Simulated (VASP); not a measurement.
Input of a VASP 6.6.1 run:

Contents of INCAR:

```
  PREC = Accurate
  ENCUT = 500
  EDIFF = 1E-6
  ISMEAR = 0
  SIGMA = 0.01
  LREAL = F
  LASPH = T
  NELM = 120
  ALGO = Normal
  ISIF = 2
  LWAVE = F
  LCHARG = F
  GGA = PS
  NBANDS = 27
  GGA_COMPAT = F
```

Contents of KPOINTS:

```
regular mesh
0
Gamma
  4 4 4
```

File POSCAR:

```
Se
1.0
    5.6247499422      3.2474508932      1.4885349391
   -5.6247499422      3.2474508932      1.4885349391
    0.0000000000     -6.4949017865      1.4885349391
Se
6
Direct
    0.8392979907      0.7150361889      0.0841377999
    0.7150361889      0.0841377999      0.8392979907
    0.0841377999      0.8392979907      0.7150361889
    0.1607020093      0.2849638111      0.9158622001
    0.2849638111      0.9158622001      0.1607020093
    0.9158622001      0.1607020093      0.2849638111
```

Potentials or basis: VASP PAW PBE potentials, release 64 (Se).

Command:

```bash
$ cat potpaw_PBE.64/Se/POTCAR > POTCAR
$ mpirun -np 1 vasp_std > vasp.out
```

**Question.** Estimate the pressure.

**Answer.** -0.1 GPa.

**Question.** What does it give for the largest force?

**Answer.** 0.269 eV/Å.

Stress tensor (GPa, compression positive):
```
-0.25  0.00  0.00
 0.00 -0.25  0.00
 0.00  0.00  0.07
```

Caveat: this functional lacks dispersion, which holds the molecules together, so the pressure and a relaxed volume are unreliable; the PAW data sets were made with another functional, which shifts forces and pressure a little.

The PBEsol single point behind this (6 atoms in its input) took 82 s on one MPI rank of Intel Xeon 8481C. The host was shared, so the time is rough.
